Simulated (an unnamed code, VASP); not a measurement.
One calculation of ZnO, two programs

```
CELL_PARAMETERS angstrom
3.24940 0.00000 0.00000
-1.62470 2.81406 0.00000
0.00000 0.00000 5.35991
ATOMIC_POSITIONS crystal
Zn 0.33333 0.66667 0.00418
Zn 0.66667 0.33333 0.50418
O 0.33333 0.66667 0.37792
O 0.66667 0.33333 0.87792
```

Change from the starting cell: z stretched by +3 %, ions relaxed.

Alike in both runs: functional PBE; k mesh 11 × 11 × 6; occupations fermi-dirac, width 0.02 eV; no spin polarisation.

The unnamed code relaxed the structure, and its values are those at the end. VASP's run is a single point on that final structure, the one shown.

|  | VASP | unnamed code |
| --- | --- | --- |
| version | VASP 6.6.1 | unnamed code |
| potentials or method | VASP PAW PBE potentials, release 64 (Zn, O) | plane-wave PAW, scalar-relativistic |
| plane-wave cutoff (eV) | 600 | 420 |
| valence electrons in the cell | 36 | 36 |

The unnamed code gave:

```
pressure (GPa) : 0.7
```

**Question.** Which values does VASP return?

**Answer.** Pressure (GPa): 1.5.

The unnamed code's warnings: stress scf threshold loose.

Cost of the runs:

|  | unnamed code | VASP |
| --- | --- | --- |
| wall time | 6.5 s | not given |
| run on | 1 thread | 1 core |
| processor | AMD EPYC 9R45 (Zen 5) | AMD EPYC 7R43 (Zen 3) |
| launch command | `dft run input.yaml --threads 1 --pin off --max-ram 3072MiB --backend cpu --events-out ev --progress --plain --runs-dir out` | `mpirun -np 1 vasp_std > vasp.out` |

Each run was timed once on a shared host, so it is rough. The unnamed code's time covers its whole relaxation, of 4 steps. The unnamed code was a development build.
